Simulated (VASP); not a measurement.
# C in VASP: further runs

Runs on C. Level: PBE. Tasks: single point.

Program: VASP 6.6.1. These are calculated values, not measurements. Logs are shortened: lines on timing, memory, paths and dates and some standing lists are left out, and cuts for length are marked.

**1. The cell of the first run**

The cell holds a slab with vacuum, 8 atoms: a = 2.467 Å, b = 2.467 Å, c = 58.666 Å, α = 90.00°, β = 90.00°, γ = 120.00°.

**2. Single point, PBE**

The input, INCAR:

```
SYSTEM = C
PREC = Accurate
ENCUT = 520
EDIFF = 1E-7
ISMEAR = -1
SIGMA = 0.025
LREAL = .False.
LASPH = .True.
NELM = 100
ALGO = Normal
ISIF = 2
LWAVE = .False.
LCHARG = .True.
LDIPOL = .True.
IDIPOL = 3
DIPOL = 0.5 0.5 0.500
GGA = PE
LELF = .True.
LVHAR = .True.
LVACPOTAV = .True.
NBANDS = 26
```

The input, KPOINTS:

```
regular mesh
0
Gamma
  15 15 1
  0 0 0
```

The input, POSCAR:

```
C
1.0
    2.4665086558      0.0000000000      0.0000000000
   -1.2332543279      2.1360591546      0.0000000000
    0.0000000000      0.0000000000     58.6655500286
C
8
Direct
    0.0000000000      0.0000000000      0.1278433424
    0.6666666667      0.3333333333      0.1278461324
    0.0000000000      0.0000000000      0.4625115000
    0.3333333333      0.6666666667      0.4625087099
    0.0000000000      0.0000000000      0.5374885000
    0.6666666667      0.3333333333      0.5374912901
    0.0000000000      0.0000000000      0.8721566576
    0.3333333333      0.6666666667      0.8721538676
```

Potentials or basis: VASP PAW PBE potentials, release 64 (C).

Launch:

```console
$ cat potpaw_PBE.64/C/POTCAR > POTCAR
$ mpirun -np 1 vasp_std > vasp.out
```

OUTCAR:

```text
SYSTEM = C
   PREC = Accurate
   ENCUT = 520
   EDIFF = 1E-7
   ISMEAR = -1
   LREAL = .False.
   LASPH = .True.
   NELM = 100
   ISIF = 2
   GGA = PE

 ion  position               nearest neighbor table
   1  0.000  0.000  0.128-   2 1.42   2 1.42   2 1.42
   2  0.667  0.333  0.128-   1 1.42   1 1.42   1 1.42
   3  0.000  0.000  0.463-   4 1.42   4 1.42   4 1.42
   4  0.333  0.667  0.463-   3 1.42   3 1.42   3 1.42
   5  0.000  0.000  0.537-   6 1.42   6 1.42   6 1.42
   6  0.667  0.333  0.537-   5 1.42   5 1.42   5 1.42
   7  0.000  0.000  0.872-   8 1.42   8 1.42   8 1.42
   8  0.333  0.667  0.872-   7 1.42   7 1.42   7 1.42

  LATTYP: Found a hexagonal cell.
 ALAT       =     2.4665086558
 C/A-ratio  =    23.7848547138

  Lattice vectors:

 A1 = (   2.4665086558,   0.0000000000,   0.0000000000)
 A2 = (  -1.2332543279,   2.1360591546,   0.0000000000)
 A3 = (   0.0000000000,   0.0000000000,  58.6655500286)

Analysis of symmetry for initial positions (statically):
=====================================================================
 Subroutine PRICEL returns:
 Original cell was already a primitive cell.

 Routine SETGRP: Setting up the symmetry group for a
 hexagonal supercell.

 Subroutine GETGRP returns: Found 12 space group operations
 (whereof 12 operations were pure point group operations)
 out of a pool of 24 trial point group operations.

The static configuration has the point symmetry D_3d.

Analysis of symmetry for dynamics (positions and initial velocities):
=====================================================================
 Subroutine PRICEL returns:
 Original cell was already a primitive cell.

 Routine SETGRP: Setting up the symmetry group for a
 hexagonal supercell.

 Subroutine GETGRP returns: Found 12 space group operations
 (whereof 12 operations were pure point group operations)
 out of a pool of 24 trial point group operations.

The dynamic configuration has the point symmetry D_3d.

 Subroutine INISYM returns: Found 12 space group operations
 (whereof 12 operations are pure point group operations),
 and found     1 'primitive' translations

----------------------------------------------------------------------------------------

                                     Primitive cell

  volume of cell :     309.0858

  direct lattice vectors                    reciprocal lattice vectors
     2.466508656  0.000000000  0.000000000     0.405431377  0.234075914  0.000000000
    -1.233254328  2.136059155  0.000000000     0.000000000  0.468151829  0.000000000
     0.000000000  0.000000000 58.665550029     0.000000000  0.000000000  0.017045779

  length of vectors
     2.466508656  2.466508656 58.665550029     0.468151829  0.468151829  0.017045779

  position of ions in fractional coordinates (direct lattice)
     0.000000000  0.000000000  0.127843342
     0.666666667  0.333333333  0.127846132
     0.000000000  0.000000000  0.462511500
     0.333333333  0.666666667  0.462508710
     0.000000000  0.000000000  0.537488500
     0.666666667  0.333333333  0.537491290
     0.000000000  0.000000000  0.872156658
     0.333333333  0.666666667  0.872153868

  ion indices of the primitive-cell ions
   primitive index   ion index
                 1           1
                 2           2
                 3           3
                 4           4
                 5           5
                 6           6
                 7           7
                 8           8

----------------------------------------------------------------------------------------

 KPOINTS: regular mesh

Automatic generation of k-mesh.
 Grid dimensions read from file:
 generate k-points for:   15   15    1

 Generating k-lattice:

  Cartesian coordinates                     Fractional coordinates (reciprocal lattice)
     0.027028758  0.015605061  0.000000000     0.066666667 -0.000000000  0.000000000
     0.000000000  0.031210122  0.000000000     0.000000000  0.066666667  0.000000000
     0.000000000  0.000000000  0.017045779     0.000000000  0.000000000  1.000000000

  Length of vectors
     0.031210122  0.031210122  0.017045779

  Shift w.r.t. Gamma in fractional coordinates (k-lattice)
     0.000000000  0.000000000  0.000000000

 Subroutine IBZKPT returns following result:
 ===========================================

 Found     27 irreducible k-points:

 Following reciprocal coordinates:
            Coordinates               Weight
  0.000000  0.000000  0.000000      1.000000
  0.066667  0.000000  0.000000      6.000000
  0.133333 -0.000000  0.000000      6.000000
  0.200000  0.000000  0.000000      6.000000
  0.266667 -0.000000  0.000000      6.000000
  0.333333 -0.000000  0.000000      6.000000
[... 16 lines left out ...]
  0.333333  0.200000  0.000000     12.000000
  0.400000  0.200000  0.000000      6.000000
 [... further k-points ...]
   k-points           NKPTS =     27   k-points in BZ     NKDIM =     27   number of bands    NBANDS=     26
   number of dos      NEDOS =    301   number of ions     NIONS =      8
   total plane-waves  NPLWV = 145152
   dimension x,y,z NGX =    18 NGY =   18 NGZ =  448
   dimension x,y,z NGXF=    36 NGYF=   36 NGZF=  896
   ions per type =               8
   NGX,Y,Z   is equivalent  to a cutoff of  12.13, 12.13, 12.70 a.u.
   NGXF,Y,Z  is equivalent  to a cutoff of  24.26, 24.26, 25.39 a.u.
 SYSTEM =  C
   PREC   = accura    normal or accurate (medium, high low for compatibility)
   ISTART =      0    job   : 0-new  1-cont  2-samecut
   ICHARG =      2    charge: 1-file 2-atom 10-const
   ISPIN  =      1    spin polarized calculation?
   LNONCOLLINEAR =      F non collinear calculations
   LSORBIT =      F    spin-orbit coupling
   LASPH  =      T    aspherical Exc in radial PAW
   ENCUT  =  520.0 eV  38.22 Ry    6.18 a.u.   4.59  4.59109.08*2*pi/ulx,y,z
   NELM   =    100;   NELMIN=  2; NELMDL= -5     # of ELM steps
   EDIFF  = 0.1E-06   stopping-criterion for ELM
   LREAL  =      F    real-space projection
   EDIFFG = 0.1E-05   stopping-criterion for IOM
   NSW    =      0    number of steps for IOM
   IBRION =     -1    ionic relax: 0-MD 1-quasi-New 2-CG
   NFREE  =      0    steps in history (QN), initial steepest desc. (CG)
   ISIF   =      2    stress and relaxation
   ISYM   =      2    0-nonsym 1-usesym 2-fastsym
   POTIM  = 0.5000    time-step for ionic-motion
   TEBEG  =    0.0;   TEEND  =   0.0 temperature during run
   PSTRESS=    0.0 pullay stress
   NELECT =      32.0000    total number of electrons
   NUPDOWN=      -1.0000    fix difference up-down
   EMIN   =  10.00;   EMAX   =-10.00  energy-range for DOS
   EFERMI =   0.00;   METHOD = LEGACY
   ISMEAR =    -1;   SIGMA  =   0.03  broadening in eV -4-tet -1-fermi 0-gaus
   EFERMI_NEDOS =   21; number of points for ismear=-14 and -15
   IALGO  =     38    algorithm
   IMIX   =      4    mixing-type and parameters
     AMIX     =   0.40;   BMIX     =  1.00
     AMIX_MAG =   1.60;   BMIX_MAG =  1.00
  volume/ion in A,a.u.               =      38.64       260.73
  Fermi-wavevector in a.u.,A,eV,Ry     =   0.768715  1.452660  8.039984  0.590922
  Thomas-Fermi vector in A             =   1.869547
   LORBIT       =      0    0 simple, 1 ext, 2 COOP (PROOUT), +10 PAW based schemes
   GGA     = PE    functional components
   LHFCALC =     F    Hartree Fock is set to
   AEXX    =    0.0000 exact exchange contribution
   IVDW    =     0    specifies the selected vdW correction
   LEPSILON=     F    determine dielectric tensor
   LRPA    =     F    only Hartree local field effects (RPA)
 non-spin polarized calculation
  energy-cutoff  :      520.00
  volume of cell :      309.09
 maximum number of plane-waves:      8438
   NGX =  9   NGY =  9   NGZ =219

 dipolmoment           0.000000      0.000000     -0.000000 electrons x Angstroem

 number of electron      31.9999994 magnetization

 dipolmoment           0.000000      0.000000      0.000000 electrons x Angstroem

 Free energy of the ion-electron system (eV)
  ---------------------------------------------------
  ext. energy  EPLUGINS =         0.00000000
  ---------------------------------------------------
  free energy    TOTEN  =       -73.79746711 eV

  energy without entropy =      -73.79530552  energy(sigma->0) =      -73.79638631

 E-fermi :  -2.1994     XC(G=0):  -2.8455

 val. band max:       -2.1994532885   @ k =   0.3333   0.3333   0.0000
 cond. band min:      -2.1993402038   @ k =   0.3333   0.3333   0.0000
 fundamental gap:      0.0001130847
 Fermi energy:        -2.1993893669

 k-point     1 :       0.0000    0.0000    0.0000
  band No.  band energies     occupation
      1     -21.7224      2.00000
      2     -21.7169      2.00000
      3     -21.7169      2.00000
      4     -21.7094      2.00000
      5      -9.9090      2.00000
      6      -9.8124      2.00000
[... 18 lines left out ...]
     25       2.4813      0.00000
     26       2.7520      0.00000

 k-point     2 :       0.0667    0.0000    0.0000
  band No.  band energies     occupation
      1     -21.6174      2.00000
      2     -21.6119      2.00000
      3     -21.6119      2.00000
      4     -21.6045      2.00000
      5      -9.7831      2.00000
      6      -9.6871      2.00000
[... 18 lines left out ...]
     25       2.6242      0.00000
     26       2.8960      0.00000

 k-point     3 :       0.1333   -0.0000    0.0000
  band No.  band energies     occupation
      1     -21.3030      2.00000
      2     -21.2977      2.00000
      3     -21.2977      2.00000
      4     -21.2904      2.00000
      5      -9.4075      2.00000
      6      -9.3131      2.00000
[... 572 lines left out ...]
 k-point    23 :       0.3333    0.2000    0.0000
  band No.  band energies     occupation
      1     -16.7997      2.00000
      2     -16.7968      2.00000
      3     -16.7968      2.00000
      4     -16.7918      2.00000
      5     -13.8479      2.00000
      6     -13.8465      2.00000
[... 18 lines left out ...]
     25       8.4773      0.00000
     26       8.5002      0.00000

 k-point    24 :       0.4000    0.2000    0.0000
  band No.  band energies     occupation
      1     -15.8727      2.00000
      2     -15.8718      2.00000
      3     -15.8718      2.00000
      4     -15.8688      2.00000
      5     -14.8808      2.00000
      6     -14.8805      2.00000
[... 18 lines left out ...]
     25       8.9447      0.00000
     26       9.1161      0.00000

 [... further k-points ...]

------------------------ aborting loop because EDIFF is reached ----------------------------------------

  FORCE on cell =-STRESS in cart. coord.  units (eV):
  Direction    XX          YY          ZZ          XY          YZ          ZX
  --------------------------------------------------------------------------------------
  -------------------------------------------------------------------------------------
  Total        0.3191319      0.3191319     -0.0475234      0.0000000      0.0000000      0.0000000
  in kB        1.6542523      1.6542523     -0.2463424      0.0000000      0.0000000      0.0000000
  external PRESSURE =       1.0207208 kB  Pullay stress =       0.0000000 kB

 VOLUME and BASIS-vectors are now :
 -----------------------------------------------------------------------------
  energy-cutoff  :      520.00
  volume of cell :      309.09
      direct lattice vectors                 reciprocal lattice vectors
     2.466508656  0.000000000  0.000000000     0.405431377  0.234075914  0.000000000
    -1.233254328  2.136059155  0.000000000     0.000000000  0.468151829  0.000000000
     0.000000000  0.000000000 58.665550029     0.000000000  0.000000000  0.017045779

 POSITION                                       TOTAL-FORCE (eV/Angst)
 -----------------------------------------------------------------------------------
      0.00000      0.00000      7.50000         0.000000      0.000000      0.002683
      1.23325      0.71202      7.50016        -0.000000     -0.000000     -0.002801
      0.00000      0.00000     27.13349         0.000000     -0.000000     -0.001079
     -0.00000      1.42404     27.13333         0.000000      0.000000      0.002389
      0.00000      0.00000     31.53206        -0.000000      0.000000      0.001079
      1.23325      0.71202     31.53222        -0.000000     -0.000000     -0.002389
      0.00000      0.00000     51.16555        -0.000000      0.000000     -0.002683
     -0.00000      1.42404     51.16539        -0.000000      0.000000      0.002801
 -----------------------------------------------------------------------------------
    total drift:                                0.000000      0.000000      0.000000

  FREE ENERGIE OF THE ION-ELECTRON SYSTEM (eV)
  ---------------------------------------------------
  free  energy   TOTEN  =       -73.7974671056 eV

  energy  without entropy=      -73.7953055163  energy(sigma->0) =      -73.79638631

 vacuum level on the upper side and lower side of the slab         2.047         2.047
```

Wall time 7.7 min (1 thread of Intel Xeon Platinum 8259CL at 2.50GHz (Skylake/Cascade Lake), shared host); peak memory 0.45 GiB.

Results:

- Free energy: -73.7975 eV
- Band gap on the k mesh: zero (filled and empty bands touch)

Forces in eV/Å, atoms in the order of the input:
```
C    0.000  0.000  0.003
C    0.000  0.000 -0.003
C    0.000  0.000 -0.001
C    0.000  0.000  0.002
C    0.000  0.000  0.001
C    0.000  0.000 -0.002
C    0.000  0.000 -0.003
C    0.000  0.000  0.003
```

Levels at points of the mesh, in eV from the Fermi level:
| k point | band 12 | band 13 | band 14 | band 15 | band 16 | band 17 | band 18 | band 19 | band 20 | band 21 |
| --- | --- | --- | --- | --- | --- | --- | --- | --- | --- | --- |
| (0.00, 0.00, 0.00) | -3.05 | -3.05 | -3.05 | -3.05 | -3.05 | 3.18 | 3.26 | 3.27 | 3.70 | 4.00 |

**3. Single point, PBE**

The input, INCAR:

```
SYSTEM = C
ALGO     = Normal         ! electronic algorithm
EDIFF    = 1E-6           ! SCF threshold, eV
ENCUT    = 520            ! plane-wave cutoff, eV
GGA      = PE             ! functional
ISIF     = 2              ! what is computed and relaxed
ISMEAR   = 0              ! smearing method
LASPH    = .True.         ! aspherical terms in the spheres
LCHARG   = .True.         ! write CHGCAR
LELF     = .True.         ! ELF
LREAL    = .False.        ! projectors in reciprocal space
LVHAR    = .True.       
LWAVE    = .False.        ! write WAVECAR
NBANDS   = 26             ! bands
NELM     = 80             ! most SCF steps
PREC     = Accurate       ! precision mode
SIGMA    = 0.1            ! smearing width, eV
```

The input, KPOINTS:

```
k-points
0
Gamma
  15 15 1
  0 0 0
```

POSCAR is that of step 2.

Potentials or basis: VASP PAW PBE potentials, release 64 (C).

Launch:

```console
$ cat potpaw_PBE.64/C/POTCAR > POTCAR
$ mpirun -np 1 vasp_std > vasp.out
```

Run time: 6.5 min. Hardware: 1 thread of Intel Xeon Platinum 8259CL at 2.50GHz (Skylake/Cascade Lake), shared host; peak memory 0.45 GiB.

It converged, with:

```yaml
Free_energy: -73.7989 eV
Band_gap_on_the_k_mesh: zero (filled and empty bands touch)
```

Forces on the atoms (eV/Å):
```
C    0.000  0.000  0.003
C    0.000  0.000 -0.003
C    0.000  0.000 -0.002
C    0.000  0.000  0.002
C    0.000  0.000  0.002
C    0.000  0.000 -0.002
C    0.000  0.000 -0.003
C    0.000  0.000  0.003
```

Levels at points of the mesh, in eV from the Fermi level:
```
           k point  band 14  band 15  band 16  band 17  band 18  band 19
(0.00, 0.00, 0.00)    -3.05    -3.05    -3.05     3.18     3.25     3.27
```

Caveat: there is no dipole correction, which matters where the two faces differ.
